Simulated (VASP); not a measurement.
SiRu, 2 atoms in the cell. Symmetry: Pm-3m, No. 221, cubic system. Conventional cell: a = 2.908 Å, b = 2.908 Å, c = 2.908 Å, α = 90.00°, β = 90.00°, γ = 90.00°. Ru (site symmetry m-3m) has 8 Si at 2.52 Å and 6 Ru at 2.91 Å within 3.3 Å. Si (site symmetry m-3m) has 8 Ru at 2.52 Å and 6 Si at 2.91 Å within 3.3 Å. 

- Program: VASP 6.6.1
- Task: single point
- Functional: PBE
- Dispersion: D3(BJ)
- Potentials or basis: VASP PAW PBE potentials, release 64 (Ru_pv, Si)
- Cutoff: 500 eV
- k mesh: 9 × 9 × 9
- Occupations: fermi-dirac, width 0.05 eV
- Spin: no spin polarisation
- Dipole correction: no
- Further INCAR settings: ALGO = Normal; EDIFF = 1e-06; NBANDS = 16

Potentials or basis: VASP PAW PBE potentials, release 64 (Ru_pv, Si).

Command:

```console
$ cat potpaw_PBE.64/Ru_pv/POTCAR potpaw_PBE.64/Si/POTCAR > POTCAR
$ mpirun -np 1 vasp_std > vasp.out
```

Hardware: 1 thread of Intel(R) Xeon(R) 6975P-C (Granite Rapids), with other jobs on the host.

Estimate the wall time of this run.

Run time: 4.4 s on 1 thread of Intel(R) Xeon(R) 6975P-C (Granite Rapids), with other jobs on the host, peak memory 0.15 GiB. Counts: scf iterations 12, k points 35.
